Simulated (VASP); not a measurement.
# BP (F-43m) in VASP: a series of runs

Aim: see how the results for BP move with the level of theory and the settings. Levels: PBE-based screened hybrid with 30 % exact exchange, PBE-based screened hybrid with 15 % exact exchange. Tasks: single point.

Program: VASP 6.6.1. These are calculated values, not measurements. Logs are shortened: lines on timing, memory, paths and dates and some standing lists are left out, and cuts for length are marked.

### Step 1. The cell of the first run

Symmetry: F-43m, No. 216, cubic system. Conventional cell: a = 4.538 Å, b = 4.538 Å, c = 4.538 Å, α = 90.00°, β = 90.00°, γ = 90.00°. Within 2.6 Å of B (site symmetry -43m) lie 4 P at 1.97 Å. P (site symmetry -43m) has 4 B at 1.97 Å within 2.6 Å.

### Step 2. Single point, PBE-based screened hybrid with 30 % exact exchange

File POSCAR:

```
BP
1.0
    0.0000000000      2.2690000000      2.2690000000
    2.2690000000      0.0000000000      2.2690000000
    2.2690000000      2.2690000000      0.0000000000
B P
1 1
Direct
    0.0000000000      0.0000000000      0.0000000000
    0.2500000000      0.2500000000      0.2500000000
```

File INCAR.step1:

```
  PREC = Accurate
  ENCUT = 420
  EDIFF = 1E-5
  ISMEAR = 0
  SIGMA = 0.01
  LREAL = F
  LASPH = T
  NELM = 120
  ALGO = Normal
  ISIF = 2
  LWAVE = T
  LCHARG = F
  NBANDS = 11
  GGA = PE
  GGA_COMPAT = F
```

File INCAR.step2:

```
  PREC = Accurate
  ENCUT = 420
  EDIFF = 1E-6
  ISMEAR = 0
  SIGMA = 0.01
  LREAL = F
  LASPH = T
  NELM = 120
  ALGO = Normal
  ISIF = 2
  LWAVE = F
  LCHARG = F
  GGA = PE
  LHFCALC = T
  AEXX = 0.3
  HFSCREEN = 0.20786987370883472
  PRECFOCK = Normal
  NBANDS = 11
  ISTART = 1
  GGA_COMPAT = F
```

File KPOINTS:

```
Automatic mesh
0
Gamma
  4 4 4
```

Potentials or basis: VASP PAW PBE potentials, release 64 (B, P).

On the command line:

```bash
> cat potpaw_PBE.64/B/POTCAR potpaw_PBE.64/P/POTCAR > POTCAR
> cp INCAR.step1 INCAR
> mpirun -np 1 vasp_std > vasp.out
> cp INCAR.step2 INCAR
> mpirun -np 1 vasp_std > vasp.out
```

OUTCAR:

```text
PREC = Accurate
   ENCUT = 420
   EDIFF = 1E-6
   ISMEAR = 0
   LREAL = F
   LASPH = T
   NELM = 120
   ISIF = 2
   GGA = PE
   LHFCALC = T
   AEXX = 0.3
   HFSCREEN = 0.20786987370883472
   PRECFOCK = Normal
   ISTART = 1

 ion  position               nearest neighbor table
   1  0.000  0.000  0.000-   2 1.97   2 1.97   2 1.97   2 1.97
   2  0.250  0.250  0.250-   1 1.97   1 1.97   1 1.97   1 1.97

  LATTYP: Found a face centered cubic cell.
 ALAT       =     4.5380000000

  Lattice vectors:

 A1 = (   0.0000000000,   2.2690000000,   2.2690000000)
 A2 = (   2.2690000000,   0.0000000000,   2.2690000000)
 A3 = (   2.2690000000,   2.2690000000,   0.0000000000)

Analysis of symmetry for initial positions (statically):
=====================================================================
 Subroutine PRICEL returns:
 Original cell was already a primitive cell.

 Routine SETGRP: Setting up the symmetry group for a
 face centered cubic supercell.

 Subroutine GETGRP returns: Found 24 space group operations
 (whereof 24 operations were pure point group operations)
 out of a pool of 48 trial point group operations.

The static configuration has the point symmetry T_d .

Analysis of symmetry for dynamics (positions and initial velocities):
=====================================================================
 Subroutine PRICEL returns:
 Original cell was already a primitive cell.

 Routine SETGRP: Setting up the symmetry group for a
 face centered cubic supercell.

 Subroutine GETGRP returns: Found 24 space group operations
 (whereof 24 operations were pure point group operations)
 out of a pool of 48 trial point group operations.

The dynamic configuration has the point symmetry T_d .

 Subroutine INISYM returns: Found 24 space group operations
 (whereof 24 operations are pure point group operations),
 and found     1 'primitive' translations

----------------------------------------------------------------------------------------

                                     Primitive cell

  volume of cell :      23.3633

  direct lattice vectors                    reciprocal lattice vectors
     0.000000000  2.269000000  2.269000000    -0.220361393  0.220361393  0.220361393
     2.269000000  0.000000000  2.269000000     0.220361393 -0.220361393  0.220361393
     2.269000000  2.269000000  0.000000000     0.220361393  0.220361393 -0.220361393

  length of vectors
     3.208850573  3.208850573  3.208850573     0.381677128  0.381677128  0.381677128

  position of ions in fractional coordinates (direct lattice)
     0.000000000  0.000000000  0.000000000
     0.250000000  0.250000000  0.250000000

  ion indices of the primitive-cell ions
   primitive index   ion index
                 1           1
                 2           2

----------------------------------------------------------------------------------------

 KPOINTS: Automatic mesh

Automatic generation of k-mesh.
 Grid dimensions read from file:
 generate k-points for:    4    4    4

 Generating k-lattice:

  Cartesian coordinates                     Fractional coordinates (reciprocal lattice)
    -0.055090348  0.055090348  0.055090348     0.250000000  0.000000000  0.000000000
     0.055090348 -0.055090348  0.055090348     0.000000000  0.250000000  0.000000000
     0.055090348  0.055090348 -0.055090348     0.000000000  0.000000000  0.250000000

  Length of vectors
     0.095419282  0.095419282  0.095419282

  Shift w.r.t. Gamma in fractional coordinates (k-lattice)
     0.000000000  0.000000000  0.000000000

 Subroutine IBZKPT returns following result:
 ===========================================

 Found      8 irreducible k-points:

 Following reciprocal coordinates:
            Coordinates               Weight
  0.000000  0.000000  0.000000      1.000000
  0.250000  0.000000  0.000000      8.000000
  0.500000  0.000000  0.000000      4.000000
  0.250000  0.250000  0.000000      6.000000
  0.500000  0.250000  0.000000     24.000000
 -0.250000  0.250000  0.000000     12.000000
  0.500000  0.500000  0.000000      3.000000
 -0.250000  0.500000  0.250000      6.000000
   k-points           NKPTS =      8   k-points in BZ     NKDIM =     64   number of bands    NBANDS=     11
   number of dos      NEDOS =    301   number of ions     NIONS =      2
   total plane-waves  NPLWV =  13824
   dimension x,y,z NGX =    24 NGY =   24 NGZ =   24
   dimension x,y,z NGXF=    48 NGYF=   48 NGZF=   48
   ions per type =               1   1
   NGX,Y,Z   is equivalent  to a cutoff of  12.43, 12.43, 12.43 a.u.
   NGXF,Y,Z  is equivalent  to a cutoff of  24.87, 24.87, 24.87 a.u.
 SYSTEM =  unknown system
   PREC   = accura    normal or accurate (medium, high low for compatibility)
   ISTART =      1    job   : 0-new  1-cont  2-samecut
   ICHARG =      0    charge: 1-file 2-atom 10-const
   ISPIN  =      1    spin polarized calculation?
   LNONCOLLINEAR =      F non collinear calculations
   LSORBIT =      F    spin-orbit coupling
   LASPH  =      T    aspherical Exc in radial PAW
   ENCUT  =  420.0 eV  30.87 Ry    5.56 a.u.   5.36  5.36  5.36*2*pi/ulx,y,z
   NELM   =    120;   NELMIN=  2; NELMDL=  0     # of ELM steps
   EDIFF  = 0.1E-05   stopping-criterion for ELM
   LREAL  =      F    real-space projection
   EDIFFG = 0.1E-04   stopping-criterion for IOM
   NSW    =      0    number of steps for IOM
   IBRION =     -1    ionic relax: 0-MD 1-quasi-New 2-CG
   NFREE  =      0    steps in history (QN), initial steepest desc. (CG)
   ISIF   =      2    stress and relaxation
   ISYM   =      3    0-nonsym 1-usesym 2-fastsym
   POTIM  = 0.5000    time-step for ionic-motion
   TEBEG  =    0.0;   TEEND  =   0.0 temperature during run
   PSTRESS=    0.0 pullay stress
   NELECT =       8.0000    total number of electrons
   NUPDOWN=      -1.0000    fix difference up-down
   EMIN   =  10.00;   EMAX   =-10.00  energy-range for DOS
   EFERMI =   0.00;   METHOD = LEGACY
   ISMEAR =     0;   SIGMA  =   0.01  broadening in eV -4-tet -1-fermi 0-gaus
   EFERMI_NEDOS =   21; number of points for ismear=-14 and -15
   IALGO  =     38    algorithm
   IMIX   =      1    mixing-type and parameters
     AMIX     =   0.40;   BMIX     =  1.00
     AMIX_MAG =   1.60;   BMIX_MAG =  1.00
  volume/ion in A,a.u.               =      11.68        78.83
  Fermi-wavevector in a.u.,A,eV,Ry     =   1.145320  2.164342 17.847562  1.311759
  Thomas-Fermi vector in A             =   2.282009
   LORBIT       =      0    0 simple, 1 ext, 2 COOP (PROOUT), +10 PAW based schemes
   GGA     = PE    functional components
   LHFCALC =     T    Hartree Fock is set to
   PRECFOCK=normal    Normal, Fast or Accurate (Low or Medium for compatibility)
   ENCUT4O =  -1.0   cutoff for four orbital integrals eV
   NKREDX  =     1    reduce k-point grid by
   NKREDY  =     1    reduce k-point grid by
   NKREDZ  =     1    reduce k-point grid by
   AEXX    =    0.3000 exact exchange contribution
   HFSCREEN=    0.2079 screening length (either q_TF or 0.3 A-1)
   HFSCREENC=   0.2079 screening length for correlation (either q_TF or 0.3 A-1)
   ENCUTFOCK=  -1.0 apply spherical cutoff to Coloumb kernel
   IVDW    =     0    specifies the selected vdW correction
   LEPSILON=     F    determine dielectric tensor
   LRPA    =     F    only Hartree local field effects (RPA)
 non-spin polarized calculation
 Gauss-broadening in eV      SIGMA  =   0.01
  energy-cutoff  :      420.00
  volume of cell :       23.36
 maximum number of plane-waves:       465
 NGX is ok and might be reduce to    24

 number of electron       8.0000000 magnetization

 Free energy of the ion-electron system (eV)
  ---------------------------------------------------
  ext. energy  EPLUGINS =         0.00000000
  ---------------------------------------------------
  free energy    TOTEN  =       -15.06780372 eV

  energy without entropy =      -15.06780372  energy(sigma->0) =      -15.06780372

 E-fermi :   6.9806     XC(G=0):  -8.6151

 val. band max:        6.9101661900   @ k =   0.0000   0.0000   0.0000
 cond. band min:       9.1702264935   @ k =   0.5000   0.5000   0.0000
 fundamental gap:      2.2600603035
 Fermi energy:         6.9805892669

 k-point     1 :       0.0000    0.0000    0.0000
  band No.  band energies     occupation
      1     -10.4688      2.00000
      2       6.9102      2.00000
      3       6.9102      2.00000
      4       6.9102      2.00000
      5      11.4820      0.00000
      6      11.4820      0.00000
      7      11.4820      0.00000
      8      15.9301      0.00000
      9      19.7690      0.00000
     10      20.6513      0.00000
     11      20.6513      0.00000

 k-point     2 :       0.2500    0.0000    0.0000
  band No.  band energies     occupation
      1      -9.2321      2.00000
      2       1.5305      2.00000
      3       5.6919      2.00000
      4       5.6919      2.00000
      5      12.1236      0.00000
      6      12.9574      0.00000
      7      12.9574      0.00000
      8      18.2340      0.00000
      9      19.3817      0.00000
     10      19.3817      0.00000
     11      21.4479      0.00000

 k-point     3 :       0.5000    0.0000    0.0000
  band No.  band energies     occupation
      1      -6.7385      2.00000
      2      -3.2355      2.00000
      3       4.9512      2.00000
      4       4.9512      2.00000
      5      11.9038      0.00000
      6      12.8706      0.00000
      7      12.8706      0.00000
      8      18.5512      0.00000
      9      23.4500      0.00000
     10      23.4500      0.00000
     11      23.5251      0.00000
[... 43 lines left out ...]
 k-point     7 :       0.5000    0.5000    0.0000
  band No.  band energies     occupation
      1      -4.9703      2.00000
      2      -2.8162      2.00000
      3       2.3173      2.00000
      4       2.3173      2.00000
      5       9.1702      0.00000
      6       9.5223      0.00000
      7      21.1180      0.00000
      8      21.1180      0.00000
      9      24.2658      0.00000
     10      25.6911      0.00000
     11      26.8229      0.00000

 k-point     8 :      -0.2500    0.5000    0.2500
  band No.  band energies     occupation
      1      -4.6658      2.00000
      2      -2.2484      2.00000
      3       0.6567      2.00000
      4       0.8801      2.00000
      5      13.4768      0.00000
      6      14.9054      0.00000
      7      15.7368      0.00000
      8      15.9269      0.00000
      9      21.7608      0.00000
     10      25.2065      0.00000
     11      25.3625      0.00000

------------------------ aborting loop because EDIFF is reached ----------------------------------------

  FORCE on cell =-STRESS in cart. coord.  units (eV):
  Direction    XX          YY          ZZ          XY          YZ          ZX
  --------------------------------------------------------------------------------------
  -------------------------------------------------------------------------------------
  Total       -0.2412300     -0.2412300     -0.2412300     -0.0000000      0.0000000     -0.0000000
  in kB      -16.5427777    -16.5427777    -16.5427777     -0.0000000      0.0000000     -0.0000000
  external PRESSURE =     -16.5427777 kB  Pullay stress =       0.0000000 kB

 VOLUME and BASIS-vectors are now :
 -----------------------------------------------------------------------------
  energy-cutoff  :      420.00
  volume of cell :       23.36
      direct lattice vectors                 reciprocal lattice vectors
     0.000000000  2.269000000  2.269000000    -0.220361393  0.220361393  0.220361393
     2.269000000  0.000000000  2.269000000     0.220361393 -0.220361393  0.220361393
     2.269000000  2.269000000  0.000000000     0.220361393  0.220361393 -0.220361393

 POSITION                                       TOTAL-FORCE (eV/Angst)
 -----------------------------------------------------------------------------------
      0.00000      0.00000      0.00000        -0.000000     -0.000000     -0.000000
      1.13450      1.13450      1.13450         0.000000      0.000000      0.000000
 -----------------------------------------------------------------------------------
    total drift:                                0.000001      0.000001      0.000001

  FREE ENERGIE OF THE ION-ELECTRON SYSTEM (eV)
  ---------------------------------------------------
  free  energy   TOTEN  =       -15.0678037240 eV

  energy  without entropy=      -15.0678037240  energy(sigma->0) =      -15.06780372
```

It took 70 s on 1 thread of Intel Xeon 8481C, shared host; peak memory 0.23 GiB.

What came out:

| Quantity | Value |
| --- | --- |
| Free energy | -15.0678 eV |
| Pressure | -1.7 GPa |
| Band gap on the k mesh | 2.26 eV (least direct gap 4.57 eV) |

Levels at points of the mesh, in eV from the valence-band top:
```
           k point  band 2  band 3  band 4  band 5  band 6  band 7
(0.00, 0.00, 0.00)    0.00    0.00    0.00    4.57    4.57    4.57
(0.50, 0.00, 0.00)  -10.15   -1.96   -1.96    4.99    5.96    5.96
(0.50, 0.50, 0.00)   -9.73   -4.59   -4.59    2.26    2.61   14.21
```

Caveat: the k points lie up to 0.60 Å⁻¹ apart; the PAW data sets were made with another functional, which shifts forces and pressure a little. A k mesh can miss the band edges.

### Step 3. Single point, PBE-based screened hybrid with 15 % exact exchange

POSCAR is that of step 2.

File INCAR.step1:

```
ALGO = Normal
EDIFF = 1E-5
ENCUT = 420
GGA = PE
GGA_COMPAT = False
ISIF = 2
ISMEAR = 0
LASPH = True
LCHARG = False
LREAL = False
LWAVE = True
NBANDS = 11
NELM = 120
PREC = Accurate
SIGMA = 0.01
```

File INCAR.step2:

```
AEXX = 0.15
ALGO = Normal
EDIFF = 1E-6
ENCUT = 420
GGA = PE
GGA_COMPAT = False
HFSCREEN = 0.20786987370883472
ISIF = 2
ISMEAR = 0
ISTART = 1
LASPH = True
LCHARG = False
LHFCALC = True
LREAL = False
LWAVE = False
NBANDS = 11
NELM = 120
PREC = Accurate
PRECFOCK = Normal
SIGMA = 0.01
```

File KPOINTS:

```
k-points
0
Gamma
  4 4 4
```

Potentials or basis: VASP PAW PBE potentials, release 64 (B, P).

On the command line:

```bash
> cat potpaw_PBE.64/B/POTCAR potpaw_PBE.64/P/POTCAR > POTCAR
> cp INCAR.step1 INCAR
> mpirun -np 1 vasp_std > vasp.out
> cp INCAR.step2 INCAR
> mpirun -np 1 vasp_std > vasp.out
```

Wall time 53 s (1 thread of Intel Xeon 8481C, shared host); peak memory 0.23 GiB.

Results (log left out):

```
Free energy            : -13.9034 eV
Pressure               : 0.2 GPa
Band gap on the k mesh : 1.78 eV (least direct gap 3.96 eV)
```

Levels at points of the mesh, in eV from the valence-band top:
```csv
k point,band 1,band 2,band 3,band 4,band 5,band 6,band 7,band 8
"(0.00, 0.00, 0.00)",-16.44,0.00,0.00,0.00,3.96,3.96,3.96,8.19
"(0.50, 0.00, 0.00)",-12.91,-9.61,-1.86,-1.86,4.37,5.32,5.32,10.88
"(0.50, 0.50, 0.00)",-11.26,-9.17,-4.36,-4.36,1.78,2.12,13.16,13.16
```

Caveat: the k points lie up to 0.60 Å⁻¹ apart; the PAW data sets were made with another functional, which shifts forces and pressure a little.
